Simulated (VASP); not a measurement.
# WSe2 in VASP: single point with LDA

Aim: the single point of WSe2 with LDA.

Everything below comes from runs of VASP 6.6.1. Logs are shortened: lines on timing, memory, paths and dates and some standing lists are left out, and cuts for length are marked.

**1. The cell of the first run**

The cell holds a slab with vacuum, 6 atoms: a = 3.249 Å, b = 3.249 Å, c = 23.628 Å, α = 90.00°, β = 90.00°, γ = 120.00°.

**2. Single point, LDA (atoms displaced along several vibrational modes)**

File INCAR:

```
ALGO = Normal
EDIFF = 1E-6
ENCUT = 520
ISIF = 2
ISMEAR = 0
LASPH = T
LCHARG = T
LELF = T
LREAL = F
LVHAR = T
LWAVE = F
NBANDS = 35
NELM = 60
PREC = Accurate
SIGMA = 0.05
```

File KPOINTS:

```
k-points
0
Gamma
  9 9 2
```

File POSCAR:

```
WSe2
1.0
    3.2486079436      0.0000000000      0.0000000000
   -1.6243039718      2.8133770061      0.0000000000
    0.0000000000      0.0000000000     23.6283233151
W Se
2 4
Direct
    0.5902877751      0.3333333333      0.1354666708
    0.3940499130      0.6666666667      0.8645333292
    0.2902379514      0.6666666667      0.2058884835
    0.7263946649      0.3333333333      0.9351101390
    0.2915786238      0.6666666667      0.0648898610
    0.7282497319      0.3333333333      0.7941115165
```

Potentials or basis: VASP PAW LDA potentials, release 64 (W_sv, Se).

On the command line:

```console
> cat potpaw_LDA.64/W_sv/POTCAR potpaw_LDA.64/Se/POTCAR > POTCAR
> mpirun -np 1 vasp_std > vasp.out
```

OUTCAR:

```text
EDIFF = 1E-6
   ENCUT = 520
   ISIF = 2
   ISMEAR = 0
   LASPH = T
   LREAL = F
   NELM = 60
   PREC = Accurate

 ion  position               nearest neighbor table
   1  0.590  0.333  0.135-   5 2.44   3 2.44   3 2.51   5 2.51   3 2.58   5 2.58
   2  0.394  0.667  0.865-   6 2.51   6 2.51   4 2.51   6 2.51   4 2.51   4 2.51
   3  0.290  0.667  0.206-   1 2.44   1 2.51   1 2.58
   4  0.726  0.333  0.935-   2 2.51   2 2.51   2 2.51
   5  0.292  0.667  0.065-   1 2.44   1 2.51   1 2.58
   6  0.728  0.333  0.794-   2 2.51   2 2.51   2 2.51

  LATTYP: Found a hexagonal cell.
 ALAT       =     3.2486079436
 C/A-ratio  =     7.2733686937

  Lattice vectors:

 A1 = (   3.2486079436,   0.0000000000,   0.0000000000)
 A2 = (  -1.6243039718,   2.8133770061,   0.0000000000)
 A3 = (   0.0000000000,   0.0000000000,  23.6283233151)

Analysis of symmetry for initial positions (statically):
=====================================================================
 Subroutine PRICEL returns:
 Original cell was already a primitive cell.

 Routine SETGRP: Setting up the symmetry group for a
 hexagonal supercell.

 Subroutine GETGRP returns: Found  1 space group operations
 (whereof  1 operations were pure point group operations)
 out of a pool of 24 trial point group operations.

The static configuration has the point symmetry C_1 .

Analysis of symmetry for dynamics (positions and initial velocities):
=====================================================================
 Subroutine PRICEL returns:
 Original cell was already a primitive cell.

 Routine SETGRP: Setting up the symmetry group for a
 hexagonal supercell.

 Subroutine GETGRP returns: Found  1 space group operations
 (whereof  1 operations were pure point group operations)
 out of a pool of 24 trial point group operations.

The dynamic configuration has the point symmetry C_1 .

 Subroutine INISYM returns: Found  1 space group operations
 (whereof  1 operations are pure point group operations),
 and found     1 'primitive' translations

----------------------------------------------------------------------------------------

                                     Primitive cell

  volume of cell :     215.9525

  direct lattice vectors                    reciprocal lattice vectors
     3.248607944  0.000000000  0.000000000     0.307824156  0.177722360  0.000000000
    -1.624303972  2.813377006  0.000000000     0.000000000  0.355444719  0.000000000
     0.000000000  0.000000000 23.628323315     0.000000000  0.000000000  0.042322089

  length of vectors
     3.248607944  3.248607944 23.628323315     0.355444719  0.355444719  0.042322089

  position of ions in fractional coordinates (direct lattice)
     0.590287775  0.333333333  0.135466671
     0.394049913  0.666666667  0.864533329
     0.290237951  0.666666667  0.205888483
     0.726394665  0.333333333  0.935110139
     0.291578624  0.666666667  0.064889861
     0.728249732  0.333333333  0.794111517

  ion indices of the primitive-cell ions
   primitive index   ion index
                 1           1
                 2           2
                 3           3
                 4           4
                 5           5
                 6           6

----------------------------------------------------------------------------------------

 KPOINTS: k-points

Automatic generation of k-mesh.
 Grid dimensions read from file:
 generate k-points for:    9    9    2

 Generating k-lattice:

  Cartesian coordinates                     Fractional coordinates (reciprocal lattice)
     0.034202684  0.019746929  0.000000000     0.111111111 -0.000000000  0.000000000
     0.000000000  0.039493858  0.000000000     0.000000000  0.111111111  0.000000000
     0.000000000  0.000000000  0.021161044     0.000000000  0.000000000  0.500000000

  Length of vectors
     0.039493858  0.039493858  0.021161044

  Shift w.r.t. Gamma in fractional coordinates (k-lattice)
     0.000000000  0.000000000  0.000000000

 Subroutine IBZKPT returns following result:
 ===========================================

 Found     82 irreducible k-points:

 Following reciprocal coordinates:
            Coordinates               Weight
  0.000000  0.000000  0.000000      1.000000
  0.111111  0.000000  0.000000      2.000000
  0.000000  0.111111  0.000000      2.000000
 -0.111111  0.111111  0.000000      2.000000
  0.222222  0.000000  0.000000      2.000000
  0.000000  0.222222  0.000000      2.000000
[... 16 lines left out ...]
  0.333333  0.111111  0.000000      2.000000
 -0.111111  0.444444  0.000000      2.000000
 [... further k-points ...]
   k-points           NKPTS =     82   k-points in BZ     NKDIM =     82   number of bands    NBANDS=     35
   number of dos      NEDOS =    301   number of ions     NIONS =      6
   total plane-waves  NPLWV = 103680
   dimension x,y,z NGX =    24 NGY =   24 NGZ =  180
   dimension x,y,z NGXF=    48 NGYF=   48 NGZF=  360
   ions per type =               2   4
   NGX,Y,Z   is equivalent  to a cutoff of  12.28, 12.28, 12.66 a.u.
   NGXF,Y,Z  is equivalent  to a cutoff of  24.56, 24.56, 25.33 a.u.
 SYSTEM =  unknown system
   PREC   = accura    normal or accurate (medium, high low for compatibility)
   ISTART =      0    job   : 0-new  1-cont  2-samecut
   ICHARG =      2    charge: 1-file 2-atom 10-const
   ISPIN  =      1    spin polarized calculation?
   LNONCOLLINEAR =      F non collinear calculations
   LSORBIT =      F    spin-orbit coupling
   LASPH  =      T    aspherical Exc in radial PAW
   ENCUT  =  520.0 eV  38.22 Ry    6.18 a.u.   6.04  6.04 43.93*2*pi/ulx,y,z
   NELM   =     60;   NELMIN=  2; NELMDL= -5     # of ELM steps
   EDIFF  = 0.1E-05   stopping-criterion for ELM
   LREAL  =      F    real-space projection
   EDIFFG = 0.1E-04   stopping-criterion for IOM
   NSW    =      0    number of steps for IOM
   IBRION =     -1    ionic relax: 0-MD 1-quasi-New 2-CG
   NFREE  =      0    steps in history (QN), initial steepest desc. (CG)
   ISIF   =      2    stress and relaxation
   ISYM   =      2    0-nonsym 1-usesym 2-fastsym
   POTIM  = 0.5000    time-step for ionic-motion
   TEBEG  =    0.0;   TEEND  =   0.0 temperature during run
   PSTRESS=    0.0 pullay stress
   NELECT =      52.0000    total number of electrons
   NUPDOWN=      -1.0000    fix difference up-down
   EMIN   =  10.00;   EMAX   =-10.00  energy-range for DOS
   EFERMI =   0.00;   METHOD = LEGACY
   ISMEAR =     0;   SIGMA  =   0.05  broadening in eV -4-tet -1-fermi 0-gaus
   EFERMI_NEDOS =   21; number of points for ismear=-14 and -15
   IALGO  =     38    algorithm
   IMIX   =      4    mixing-type and parameters
     AMIX     =   0.40;   BMIX     =  1.00
     AMIX_MAG =   1.60;   BMIX_MAG =  1.00
  volume/ion in A,a.u.               =      35.99       242.89
  Fermi-wavevector in a.u.,A,eV,Ry     =   1.018490  1.924666 14.113608  1.037321
  Thomas-Fermi vector in A             =   2.151950
   LORBIT       =      0    0 simple, 1 ext, 2 COOP (PROOUT), +10 PAW based schemes
   GGA     = CA    functional components
   LHFCALC =     F    Hartree Fock is set to
   AEXX    =    0.0000 exact exchange contribution
   IVDW    =     0    specifies the selected vdW correction
   LEPSILON=     F    determine dielectric tensor
   LRPA    =     F    only Hartree local field effects (RPA)
 non-spin polarized calculation
 Gauss-broadening in eV      SIGMA  =   0.05
  energy-cutoff  :      520.00
  volume of cell :      215.95
 maximum number of plane-waves:      5916
   NGX = 13   NGY = 13   NGZ = 87

 number of electron      51.9999997 magnetization

 Free energy of the ion-electron system (eV)
  ---------------------------------------------------
  ext. energy  EPLUGINS =         0.00000000
  ---------------------------------------------------
  free energy    TOTEN  =       -48.23785971 eV

  energy without entropy =      -48.23785971  energy(sigma->0) =      -48.23785971

 E-fermi :   1.5321     XC(G=0):  -6.5332

 val. band max:        1.1408579218   @ k =   0.0000   0.0000   0.0000
 cond. band min:       2.4679534347   @ k =   0.2222   0.1111   0.0000
 fundamental gap:      1.3270955130
 Fermi energy:         1.5320744348

 k-point     1 :       0.0000    0.0000    0.0000
  band No.  band energies     occupation
      1     -72.5029      2.00000
      2     -72.5016      2.00000
      3     -37.0621      2.00000
      4     -37.0532      2.00000
      5     -36.8932      2.00000
      6     -36.8758      2.00000
[... 27 lines left out ...]
     34       4.6348      0.00000
     35       5.5926      0.00000

 k-point     2 :       0.1111    0.0000    0.0000
  band No.  band energies     occupation
      1     -72.5013      2.00000
      2     -72.5001      2.00000
      3     -37.0560      2.00000
      4     -37.0468      2.00000
      5     -36.9086      2.00000
      6     -36.9043      2.00000
[... 27 lines left out ...]
     34       4.8524      0.00000
     35       6.0147      0.00000

 k-point     3 :       0.0000    0.1111    0.0000
  band No.  band energies     occupation
      1     -72.5013      2.00000
      2     -72.5001      2.00000
      3     -37.0557      2.00000
      4     -37.0468      2.00000
      5     -36.9187      2.00000
      6     -36.9086      2.00000
[... 27 lines left out ...]
     34       4.6863      0.00000
     35       6.0191      0.00000
[... 723 lines left out ...]
 k-point    23 :       0.3333    0.1111    0.0000
  band No.  band energies     occupation
      1     -72.4909      2.00000
      2     -72.4898      2.00000
      3     -37.1128      2.00000
      4     -37.0910      2.00000
      5     -37.0139      2.00000
      6     -37.0031      2.00000
[... 27 lines left out ...]
     34       5.5415      0.00000
     35       6.6332      0.00000

 k-point    24 :      -0.1111    0.4444    0.0000
  band No.  band energies     occupation
      1     -72.4909      2.00000
      2     -72.4896      2.00000
      3     -37.1229      2.00000
      4     -37.1127      2.00000
      5     -37.0114      2.00000
      6     -37.0031      2.00000
[... 27 lines left out ...]
     34       5.9630      0.00000
     35       6.6081      0.00000

 [... further k-points ...]

------------------------ aborting loop because EDIFF is reached ----------------------------------------

  FORCE on cell =-STRESS in cart. coord.  units (eV):
  Direction    XX          YY          ZZ          XY          YZ          ZX
  --------------------------------------------------------------------------------------
  -------------------------------------------------------------------------------------
  Total        0.6628057      0.7285313      1.2903273     -0.8565203      0.0538754      0.4237500
  in kB        4.9174356      5.4050618      9.5730942     -6.3546275      0.3997082      3.1438525
  external PRESSURE =       6.6318639 kB  Pullay stress =       0.0000000 kB

 VOLUME and BASIS-vectors are now :
 -----------------------------------------------------------------------------
  energy-cutoff  :      520.00
  volume of cell :      215.95
      direct lattice vectors                 reciprocal lattice vectors
     3.248607944  0.000000000  0.000000000     0.307824156  0.177722360  0.000000000
    -1.624303972  2.813377006  0.000000000     0.000000000  0.355444719  0.000000000
     0.000000000  0.000000000 23.628323315     0.000000000  0.000000000  0.042322089

 POSITION                                       TOTAL-FORCE (eV/Angst)
 -----------------------------------------------------------------------------------
      1.37618      0.93779      3.20085         2.179395     -0.072528      0.010042
      0.19724      1.87558     20.42747        -0.035677     -0.004198     -0.003590
     -0.14000      1.87558      4.86480        -1.067408      0.034596      0.247311
      1.81834      0.93779     22.09508        -0.015363     -0.012529      0.073550
     -0.13564      1.87558      1.53324        -1.040867      0.054887     -0.220639
      1.82436      0.93779     18.76352        -0.020080     -0.000228     -0.106674
 -----------------------------------------------------------------------------------
    total drift:                               -0.000310      0.000001     -0.000110

  FREE ENERGIE OF THE ION-ELECTRON SYSTEM (eV)
  ---------------------------------------------------
  free  energy   TOTEN  =       -48.2378597137 eV

  energy  without entropy=      -48.2378597137  energy(sigma->0) =      -48.23785971
```

It took 7.9 min on 1 thread of Intel Xeon Platinum 8488C (Sapphire Rapids), shared host; peak memory 0.6 GiB.

Results:

```yaml
Free_energy: -48.2379 eV
Largest_force: 2.181 eV/Å
Band_gap_on_the_k_mesh: 1.33 eV (least direct gap 1.68 eV)
```

Forces in eV/Å, atoms in the order of the input:
```
W    2.179 -0.073  0.010
W   -0.036 -0.004 -0.004
Se  -1.067  0.035  0.247
Se  -0.015 -0.013  0.074
Se  -1.041  0.055 -0.221
Se  -0.020  0.000 -0.107
```

Levels at points of the mesh, in eV from the valence-band top:
```csv
k point,band 22,band 23,band 24,band 25,band 26,band 27,band 28,band 29,band 30,band 31
"(0.00, 0.00, 0.00)",-1.33,-1.33,-0.86,-0.79,0.00,2.39,2.85,2.95,2.96,3.14
"(0.00, 0.00, 0.50)",-1.33,-1.33,-0.86,-0.79,0.00,2.39,2.85,2.95,2.96,3.14
```

Caveat: the cell differs from its parent crystal (atoms displaced along several vibrational modes); there is no dipole correction, which matters where the two faces differ; spin-orbit coupling is left out, which moves the levels of the heavy elements.
